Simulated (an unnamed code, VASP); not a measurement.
## Two plane-wave programs on Ta

```
Ta
1.0
     3.28048    0.00000    0.00000
     0.00000    7.33538    0.00000
     0.00000    0.00000   24.53600
Ta
14
Direct
  0.50000 0.69893 0.31681
  0.00000 0.40780 0.33686
  0.50000 0.11064 0.36558
  0.00000 0.80347 0.39639
  0.50000 0.50078 0.42479
  0.00000 0.20260 0.45469
  0.50000 0.90300 0.48459
  0.00000 0.59700 0.51541
  0.50000 0.29740 0.54531
  0.00000 0.99922 0.57521
  0.50000 0.69652 0.60361
  0.00000 0.38936 0.63442
  0.50000 0.09220 0.66314
  0.00000 0.80107 0.68319
```

Alike in both runs: functional PBEsol; k mesh 11 × 5 × 1; occupations gaussian, width 0.1 eV; no spin polarisation.

The unnamed code relaxed the structure, and its values are those at the end. VASP's run is a single point on that final structure, the one shown.

```csv
,VASP,unnamed code
version,VASP 6.6.1,unnamed code
potentials or method,"VASP PAW PBE potentials, release 64 (Ta_pv)","scalar-relativistic, plane waves, PAW"
plane-wave cutoff (eV),520,420
valence electrons in the cell,154,182
```

|  | VASP | unnamed code | unnamed code less VASP |
| --- | --- | --- | --- |
| gap on the k mesh at the Fermi level (eV) | none | none | - |
| rms of the force components (eV/Å) | 0.005 | 0.004 | -0.0006 |

VASP's potentials were made for PBE, not for PBEsol. A gap of «none» marks a metal or a gap that the smearing closes. VASP's potentials hold 154 valence electrons a cell and the unnamed code's 182, so a difference there can come from the potentials and not from the codes.

Neither program's run includes spin-orbit coupling.

How long it took:

|  | unnamed code | VASP |
| --- | --- | --- |
| wall time | 93 s | not given |
| run on | 8 threads | 4 cores (one MPI rank each) |
| processor | AMD EPYC 7B13 (Zen 3) | Intel Xeon Platinum 8175M (Skylake/Cascade Lake) |
| launch command | `dft run input.yaml --threads 8 --pin off --max-ram 15360MiB --backend cpu --events-out ev --progress --plain --runs-dir out` | `mpirun -np 4 vasp_std > vasp.out` |

Each run was timed once on a shared host, so it is rough. The unnamed code's time covers its whole relaxation, of 6 steps. The unnamed code was a development build. These times show the scale of the cost.
